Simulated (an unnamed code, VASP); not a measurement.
One calculation of EuOs, two programs

```
Eu Os
1.0
     3.52228    0.00000    0.00000
     0.00000    3.52228    0.00000
     0.00000    0.00000    7.04456
Eu Os
2 2
Direct
  0.00000 0.00000 0.00000
  0.00000 0.00000 0.50000
  0.50000 0.50000 0.25000
  0.50000 0.50000 0.75000
```

Alike in both runs: task single point; functional PBE; k mesh 8 × 8 × 4; occupations gaussian, width 0.05 eV; collinear spin; Hubbard terms Eu f U = 6.0 eV.

|  | VASP | unnamed code |
| --- | --- | --- |
| version | VASP 6.6.1 | unnamed code |
| potentials or method | VASP PAW PBE potentials, release 64 (Eu, Os) | scalar-relativistic, plane waves, PAW |
| plane-wave cutoff (eV) | 520 | 420 |
| valence electrons in the cell | 50 | 66 |

```tsv
	VASP	unnamed code	unnamed code less VASP
gap on the k mesh at the Fermi level (eV)	none	none	-
pressure (GPa)	-4.5	-2.0	+2.49
net moment per atom (μB)	0.00	0.00	0.000
size of the moment on the site where the two differ most (μB)	6.13	6.61	+0.480
```

Site moments also hang on the region over which each program counts them. The programs project onto different local orbitals, so the same U acts differently, and such runs can settle in different states. A gap of «none» marks a metal or a gap that the smearing closes. VASP's potentials hold 50 valence electrons a cell and the unnamed code's 66, so a difference there can come from the potentials and not from the codes. The unnamed code's warnings: filled band counts differ across k points.

Neither program's run includes spin-orbit coupling.

How long it took:

- unnamed code: 42 s of wall time on 2 threads of an Arm Neoverse V2, started by `dft run input.yaml --threads 2 --pin off --max-ram 2662MiB --backend cpu --events-out ev --progress --plain --runs-dir out`.

Each run was timed once on a host shared with other jobs, which can slow it. A time includes anything else that the run computed. The unnamed code was a development build. These times show the scale of the cost.
